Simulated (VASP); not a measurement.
Set up this calculation in VASP 6.6.1, as the native input.

```yaml
Task: relaxation of cell and atoms
Functional: revPBE
Dispersion: D4
Potentials_or_basis: VASP PAW PBE potentials, release 64 (Te, Sb, Ge_d)
Cutoff: 600 eV
k_mesh: 7 × 7 × 2
Occupations: fermi-dirac, width 0.05 eV
Spin: no spin polarisation
Dipole_correction: no
Further_INCAR_settings: ALGO = Normal; EDIFF = 1e-06; IBRION = 2; EDIFFG = -0.01; NSW = 60; ISIF = 3
```

The structure of Ge2Sb2Te5 lies in POSCAR:

```
Ge2Sb2Te5
1.0
    4.2940644248      0.0000000000      0.0000000000
   -2.1470322124      3.7187688774      0.0000000000
    0.0000000000      0.0000000000     17.1013460000
Te Sb Ge
5 2 2
Direct
    0.6666666667      0.3333333333      0.4198920000
    0.3333333333      0.6666666667      0.5801080000
    0.3333333333      0.6666666667      0.2015420000
    0.6666666667      0.3333333333      0.7984580000
    0.0000000000      0.0000000000      0.0000000000
    0.0000000000      0.0000000000      0.3200680000
    0.0000000000      0.0000000000      0.6799320000
    0.6666666667      0.3333333333      0.1028950000
    0.3333333333      0.6666666667      0.8971050000
```

These files were run (other wordings do the same):

INCAR

```
SYSTEM = Ge2Sb2Te5
ALGO = Normal
EDIFF = 1E-6
EDIFFG = -0.01
ENCUT = 600
GGA = RE
IBRION = 2
ISIF = 3
ISMEAR = -1
IVDW = 13
LASPH = .True.
LCHARG = .False.
LREAL = .False.
LWAVE = .False.
NELM = 100
NSW = 60
PREC = Accurate
SIGMA = 0.05
```

KPOINTS

```
k-points
0
Gamma
  7 7 2
  0 0 0
```

Potentials or basis: VASP PAW PBE potentials, release 64 (Te, Sb, Ge_d).

Run with:

```sh
$ cat potpaw_PBE.64/Te/POTCAR potpaw_PBE.64/Sb/POTCAR potpaw_PBE.64/Ge_d/POTCAR > POTCAR
$ mpirun -np 1 vasp_std > vasp.out
```

Results of the run:

```
Relaxed volume                        : 28.59 Å³/atom
Relaxed cell                          : a = 4.209 Å, b = 4.209 Å, c = 16.768 Å, α = 90.00°, β = 90.00°, γ = 120.00°
Space group after relaxing (to 0.1 Å) : P-3m1 (No. 164)
Energy gained by relaxing             : 13.6 meV/atom
Ionic steps                           : 15
Pressure after relaxing               : 0.0 GPa
Largest force after relaxing          : 0.009 eV/Å
Band gap on the k mesh                : 0.03 eV
Dispersion energy per atom            : -0.774 eV
```

Caveat: the smearing spreads over this small gap; the PAW data sets were made with another functional, which shifts forces and pressure a little; spin-orbit coupling is left out, which moves the levels of the heavy elements.

It took 41 min on 1 thread of AMD EPYC 7R13 (shared host), peak memory 0.62 GiB.
